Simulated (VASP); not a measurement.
# Ga (P6_3/mmc) in VASP: further runs

The runs below take Ga through relaxation of cell and atoms, single point, with PBE+D3(BJ).

Program: VASP 6.6.1. These are calculated values, not measurements. Logs are shortened: lines on timing, memory, paths and dates and some standing lists are left out, and cuts for length are marked.

### Step 1. The cell of the first run

It takes space group P6_3/mmc (No. 194, hexagonal). The conventional cell has a = 2.925 Å, b = 2.925 Å, c = 4.856 Å, α = 90.00°, β = 90.00°, γ = 120.00°. Ga (site symmetry -6m2) has 12 Ga at 2.92 to 2.96 Å within 3.9 Å.

This isn't the form of Ga at room conditions, which is orthorhombic.

### Step 2. Relaxation of cell and atoms, PBE+D3(BJ)

INCAR reads:

```
PREC = Accurate
ENCUT = 500
EDIFF = 1E-7
ISMEAR = 0
SIGMA = 0.1
LREAL = F
LASPH = T
NELM = 120
ALGO = Normal
ISIF = 3
LWAVE = F
LCHARG = F
GGA = PE
IVDW = 12
IBRION = 2
NSW = 80
EDIFFG = -0.01
GGA_COMPAT = F
NELMIN = 4
```

KPOINTS reads:

```
Automatic mesh
0
Gamma
  18 18 10
```

POSCAR reads:

```
Ga
1.0
    2.9247710279      0.0000000000      0.0000000000
   -1.4623855139      2.5329260104      0.0000000000
    0.0000000000      0.0000000000      4.8559275244
Ga
2
Direct
    0.6666666667      0.3333333333      0.7500000000
    0.3333333333      0.6666666667      0.2500000000
```

Potentials or basis: VASP PAW PBE potentials, release 64 (Ga_d).

On the command line:

```console
$ cat potpaw_PBE.64/Ga_d/POTCAR > POTCAR
$ mpirun -np 1 vasp_std > vasp.out
```

OUTCAR:

```text
PREC = Accurate
   ENCUT = 500
   EDIFF = 1E-7
   ISMEAR = 0
   LREAL = F
   LASPH = T
   NELM = 120
   ISIF = 3
   GGA = PE
   IVDW = 12
   IBRION = 2
   NSW = 80
   EDIFFG = -0.01
   NELMIN = 4
 IVDW          = 12

 ion  position               nearest neighbor table
   1  0.667  0.333  0.750-
   2  0.333  0.667  0.250-

  LATTYP: Found a hexagonal cell.
 ALAT       =     2.9247710279
 C/A-ratio  =     1.6602761304

  Lattice vectors:

 A1 = (   2.9247710279,   0.0000000000,   0.0000000000)
 A2 = (  -1.4623855139,   2.5329260104,   0.0000000000)
 A3 = (   0.0000000000,   0.0000000000,   4.8559275244)

Analysis of symmetry for initial positions (statically):
=====================================================================
 Subroutine PRICEL returns:
 Original cell was already a primitive cell.

 Routine SETGRP: Setting up the symmetry group for a
 hexagonal supercell.

 Subroutine GETGRP returns: Found 24 space group operations
 (whereof 12 operations were pure point group operations)
 out of a pool of 24 trial point group operations.

The static configuration has the point symmetry D_3d.
 The point group associated with its full space group is D_6h.

Analysis of symmetry for dynamics (positions and initial velocities):
=====================================================================
 Subroutine PRICEL returns:
 Original cell was already a primitive cell.

 Routine SETGRP: Setting up the symmetry group for a
 hexagonal supercell.

 Subroutine GETGRP returns: Found 24 space group operations
 (whereof 12 operations were pure point group operations)
 out of a pool of 24 trial point group operations.

The dynamic configuration has the point symmetry D_3d.
 The point group associated with its full space group is D_6h.

 Subroutine INISYM returns: Found 24 space group operations
 (whereof 12 operations are pure point group operations),
 and found     1 'primitive' translations

----------------------------------------------------------------------------------------

                                     Primitive cell

  volume of cell :      35.9738

  direct lattice vectors                    reciprocal lattice vectors
     2.924771028  0.000000000  0.000000000     0.341907107  0.197400160  0.000000000
    -1.462385514  2.532926010  0.000000000     0.000000000  0.394800320  0.000000000
     0.000000000  0.000000000  4.855927524     0.000000000  0.000000000  0.205933881

  length of vectors
     2.924771028  2.924771028  4.855927524     0.394800320  0.394800320  0.205933881

  position of ions in fractional coordinates (direct lattice)
     0.666666667  0.333333333  0.750000000
     0.333333333  0.666666667  0.250000000

  ion indices of the primitive-cell ions
   primitive index   ion index
                 1           1
                 2           2

----------------------------------------------------------------------------------------

 KPOINTS: Automatic mesh

Automatic generation of k-mesh.
 Grid dimensions read from file:
 generate k-points for:   18   18   10

 Generating k-lattice:

  Cartesian coordinates                     Fractional coordinates (reciprocal lattice)
     0.018994839  0.010966676  0.000000000     0.055555556  0.000000000  0.000000000
     0.000000000  0.021933351  0.000000000     0.000000000  0.055555556  0.000000000
     0.000000000  0.000000000  0.020593388     0.000000000  0.000000000  0.100000000

  Length of vectors
     0.021933351  0.021933351  0.020593388

  Shift w.r.t. Gamma in fractional coordinates (k-lattice)
     0.000000000  0.000000000  0.000000000

 Subroutine IBZKPT returns following result:
 ===========================================

 Found    222 irreducible k-points:

 Following reciprocal coordinates:
            Coordinates               Weight
  0.000000  0.000000  0.000000      1.000000
  0.055556  0.000000  0.000000      6.000000
  0.111111  0.000000  0.000000      6.000000
  0.166667  0.000000  0.000000      6.000000
  0.222222  0.000000  0.000000      6.000000
  0.277778 -0.000000  0.000000      6.000000
[... 16 lines left out ...]
  0.333333  0.111111  0.000000     12.000000
  0.388889  0.111111  0.000000     12.000000
 [... further k-points ...]
   k-points           NKPTS =    222   k-points in BZ     NKDIM =    222   number of bands    NBANDS=     17
   number of dos      NEDOS =    301   number of ions     NIONS =      2
   total plane-waves  NPLWV =  20736
   dimension x,y,z NGX =    24 NGY =   24 NGZ =   36
   dimension x,y,z NGXF=    48 NGYF=   48 NGZF=   72
   ions per type =               2
   NGX,Y,Z   is equivalent  to a cutoff of  13.64, 13.64, 12.32 a.u.
   NGXF,Y,Z  is equivalent  to a cutoff of  27.28, 27.28, 24.65 a.u.
 SYSTEM =  unknown system
   PREC   = accura    normal or accurate (medium, high low for compatibility)
   ISTART =      0    job   : 0-new  1-cont  2-samecut
   ICHARG =      2    charge: 1-file 2-atom 10-const
   ISPIN  =      1    spin polarized calculation?
   LNONCOLLINEAR =      F non collinear calculations
   LSORBIT =      F    spin-orbit coupling
   LASPH  =      T    aspherical Exc in radial PAW
   ENCUT  =  500.0 eV  36.75 Ry    6.06 a.u.   5.33  5.33  8.85*2*pi/ulx,y,z
   NELM   =    120;   NELMIN=  4; NELMDL= -5     # of ELM steps
   EDIFF  = 0.1E-06   stopping-criterion for ELM
   LREAL  =      F    real-space projection
   EDIFFG = -.1E-01   stopping-criterion for IOM
   NSW    =     80    number of steps for IOM
   IBRION =      2    ionic relax: 0-MD 1-quasi-New 2-CG
   NFREE  =      1    steps in history (QN), initial steepest desc. (CG)
   ISIF   =      3    stress and relaxation
   ISYM   =      2    0-nonsym 1-usesym 2-fastsym
   POTIM  = 0.5000    time-step for ionic-motion
   TEBEG  =    0.0;   TEEND  =   0.0 temperature during run
   PSTRESS=    0.0 pullay stress
   NELECT =      26.0000    total number of electrons
   NUPDOWN=      -1.0000    fix difference up-down
   EMIN   =  10.00;   EMAX   =-10.00  energy-range for DOS
   EFERMI =   0.00;   METHOD = LEGACY
   ISMEAR =     0;   SIGMA  =   0.10  broadening in eV -4-tet -1-fermi 0-gaus
   EFERMI_NEDOS =   21; number of points for ismear=-14 and -15
   IALGO  =     38    algorithm
   IMIX   =      4    mixing-type and parameters
     AMIX     =   0.40;   BMIX     =  1.00
     AMIX_MAG =   1.60;   BMIX_MAG =  1.00
  volume/ion in A,a.u.               =      17.99       121.38
  Fermi-wavevector in a.u.,A,eV,Ry     =   1.469164  2.776318 29.367418  2.158444
  Thomas-Fermi vector in A             =   2.584575
   LORBIT       =      0    0 simple, 1 ext, 2 COOP (PROOUT), +10 PAW based schemes
   GGA     = PE    functional components
   LHFCALC =     F    Hartree Fock is set to
   AEXX    =    0.0000 exact exchange contribution
   IVDW    =    12    specifies the selected vdW correction
   LEPSILON=     F    determine dielectric tensor
   LRPA    =     F    only Hartree local field effects (RPA)
 conjugate gradient relaxation of ions
 non-spin polarized calculation
 Gauss-broadening in eV      SIGMA  =   0.10
  energy-cutoff  :      500.00
  volume of cell :       35.97
 maximum number of plane-waves:       930
 NGX is ok and might be reduce to    24
   NGX = 11   NGY = 11   NGZ = 17

--------------------------------------- Ionic step        1  -------------------------------------------

 number of electron      26.0000005 magnetization

 Free energy of the ion-electron system (eV)
  ---------------------------------------------------
  ext. energy  EPLUGINS =         0.00000000
  ---------------------------------------------------
  free energy    TOTEN  =        -5.73388055 eV

  energy without entropy =       -5.72828148  energy(sigma->0) =       -5.73108102

------------------------ aborting loop because EDIFF is reached ----------------------------------------

 Edisp (eV)   -0.63853

 E8    (eV) :    -0.2984

  FORCE on cell =-STRESS in cart. coord.  units (eV):
  Direction    XX          YY          ZZ          XY          YZ          ZX
  --------------------------------------------------------------------------------------
  -------------------------------------------------------------------------------------
  Total       0.09767     0.09767     0.02057     0.00000     0.00000     0.00000
  in kB       4.35018     4.35018     0.91619     0.00000     0.00000     0.00000
  external pressure =        3.21 kB  Pullay stress =        0.00 kB
[... 97 lines left out ...]
  FREE ENERGIE OF THE ION-ELECTRON SYSTEM (eV)
  ---------------------------------------------------
  free  energy   TOTEN  =        -6.3726902719 eV

  energy  without entropy=       -6.3670684242  energy(sigma->0) =       -6.36987935

[... ionic steps 4 to 11 ...]

--------------------------------------- Ionic step       12  -------------------------------------------

 number of electron      25.9999999 magnetization

------------------------ aborting loop because EDIFF is reached ----------------------------------------

 Edisp (eV)   -0.63374

 E8    (eV) :    -0.2961
[... 69 lines left out ...]
  energy  without entropy=       -6.3694431799  energy(sigma->0) =       -6.37179069

--------------------------------------- Ionic step       14  -------------------------------------------

 number of electron      26.0000000 magnetization

 Free energy of the ion-electron system (eV)
  ---------------------------------------------------
  ext. energy  EPLUGINS =         0.00000000
  ---------------------------------------------------
  free energy    TOTEN  =        -5.73916844 eV

  energy without entropy =       -5.73438646  energy(sigma->0) =       -5.73677745

 E-fermi :   5.9885     XC(G=0): -11.2343

 val. band max:        5.9785933062   @ k =   0.3333   0.3333   0.4000
 cond. band min:       5.9891347471   @ k =   0.2778   0.2222   0.0000
 fundamental gap:      0.0105414409
 Fermi energy:         5.9884733169

 k-point     1 :       0.0000    0.0000    0.0000
  band No.  band energies     occupation
      1      -9.0678      2.00000
      2      -8.9714      2.00000
      3      -8.9578      2.00000
      4      -8.9578      2.00000
      5      -8.9319      2.00000
      6      -8.9319      2.00000
[... 9 lines left out ...]
     16      17.8833      0.00000
     17      17.8833      0.00000
[... 443 lines left out ...]
      1      -9.1140      2.00000
      2      -9.0685      2.00000
      3      -8.9953      2.00000
      4      -8.9688      2.00000
      5      -8.8808      2.00000
      6      -8.8714      2.00000
[... 9 lines left out ...]
     16       8.9577      0.00000
     17       9.9622      0.00000

 [... further k-points ...]

------------------------ aborting loop because EDIFF is reached ----------------------------------------

 Edisp (eV)   -0.63499

 E8    (eV) :    -0.2967

  FORCE on cell =-STRESS in cart. coord.  units (eV):
  Direction    XX          YY          ZZ          XY          YZ          ZX
  --------------------------------------------------------------------------------------
  -------------------------------------------------------------------------------------
  Total       0.00158     0.00158    -0.00209     0.00000    -0.00000    -0.00000
  in kB       0.06984     0.06984    -0.09261     0.00000    -0.00000    -0.00000
  external pressure =        0.02 kB  Pullay stress =        0.00 kB
[... 17 lines left out ...]
  FREE ENERGIE OF THE ION-ELECTRON SYSTEM (eV)
  ---------------------------------------------------
  free  energy   TOTEN  =        -6.3741560429 eV

  energy  without entropy=       -6.3693740572  energy(sigma->0) =       -6.37176505

 reached required accuracy - stopping structural energy minimisation
```

It took 22 min on 1 thread of Oxide Virtual Turin-like, shared host; peak memory 0.22 GiB.

What came out:

* Free energy: -6.3742 eV
* Relaxed volume: 18.08 Å³/atom
* Relaxed cell: a = 2.956 Å, b = 2.956 Å, c = 4.780 Å, α = 90.00°, β = 90.00°, γ = 120.00°
* Space group after relaxing (to 0.1 Å): P6_3/mmc (No. 194)
* Energy gained by relaxing: 0.9 meV/atom
* Ionic steps: 14
* Pressure after relaxing: 0.0 GPa
* Band gap on the k mesh: zero (bands 13 and 14 overlap by 7.87 eV)
* Dispersion energy per atom: -0.317 eV

The path:
```tsv
step	energy change (eV)	largest force (eV/Å)	pressure (GPa)	volume (Å³)
1	0.0000	0.0000	0.32	35.97
2	-0.0003	0.0000	0.02	36.16
3	-0.0003	0.0000	-0.07	36.24
4	-0.0003	0.0000	-0.17	36.26
5	-0.0003	0.0000	-0.07	36.25
6	-0.0003	0.0000	-0.12	36.26
7	-0.0005	0.0000	-0.13	36.27
8	-0.0012	0.0000	-0.21	36.33
9	-0.0011	0.0000	-0.33	36.43
10	-0.0016	0.0000	-0.32	36.38
11	-0.0017	0.0000	-0.07	36.22
12	-0.0017	0.0000	-0.09	36.23
13	-0.0017	0.0000	-0.06	36.21
14	-0.0018	0.0000	0.00	36.16
```

Final structure:
```
Ga
1.0
     2.95578    0.00000    0.00000
    -1.47789    2.55978    0.00000
     0.00000    0.00000    4.77974
Ga
2
Direct
  0.66667 0.33333 0.75000
  0.33333 0.66667 0.25000
```

### Step 3. Single point, PBE+D3(BJ)

INCAR reads:

```
SYSTEM = Ga
  ALGO = Normal
  EDIFF = 1E-6
  ENCUT = 500
  GGA = PE
  GGA_COMPAT = .False.
  ISIF = 2
  ISMEAR = 0
  IVDW = 12
  LASPH = .True.
  LCHARG = .False.
  LREAL = .False.
  LWAVE = .False.
  NBANDS = 48
  NELM = 120
  PREC = Accurate
  SIGMA = 0.1
```

KPOINTS reads:

```
k-points
0
Gamma
  8 12 12
  0 0 0
```

POSCAR reads:

```
Ga
1.0
    0.0000000000      0.0000000000      4.7756152749
    4.4335544740      2.5597138690      0.0000000000
   -4.4335544739      2.5597138690      0.0000000000
Ga
6
Direct
    0.7500000000      0.3333333333      1.0000000000
    0.7500000000      0.6666666667      0.6666666667
    0.7500000000      0.0000000000      0.3333333333
    0.2500000000      0.3333333333      0.3333333333
    0.2500000000      0.6666666667      1.0000000000
    0.2500000000      0.0000000000      0.6666666667
```

Potentials or basis: VASP PAW PBE potentials, release 64 (Ga_d).

On the command line:

```console
$ cat potpaw_PBE.64/Ga_d/POTCAR > POTCAR
$ mpirun -np 1 vasp_std > vasp.out
```

Run time: 11 min. Hardware: 1 thread of Oxide Virtual Turin-like, shared host; peak memory 0.41 GiB.

The run converged. Its results:

* Free energy: -19.1274 eV
* Pressure: 0.2 GPa
* Band gap on the k mesh: zero (bands 39 and 40 overlap by 5.30 eV)
* Dispersion energy per atom: -0.318 eV

Levels at points of the mesh, in eV from the Fermi level:
```
           k point  band 36  band 37  band 38  band 39  band 40  band 41  band 42  band 43
(0.00, 0.00, 0.00)    -3.91    -3.91    -2.45    -2.45     2.61     2.61     2.61     2.61
(0.50, 0.00, 0.00)    -2.57    -1.83    -1.83    -1.83    -1.83    -0.71    -0.71    -0.71
(0.00, 0.50, 0.00)    -3.10    -2.03    -2.03     0.64     0.73     1.03     1.99     1.99
(0.50, 0.50, 0.00)    -4.15    -3.28    -3.28     3.46     3.46     3.46     3.46     4.48
```

The gap in the log of VASP goes by the Fermi energy; the results here count the filled bands.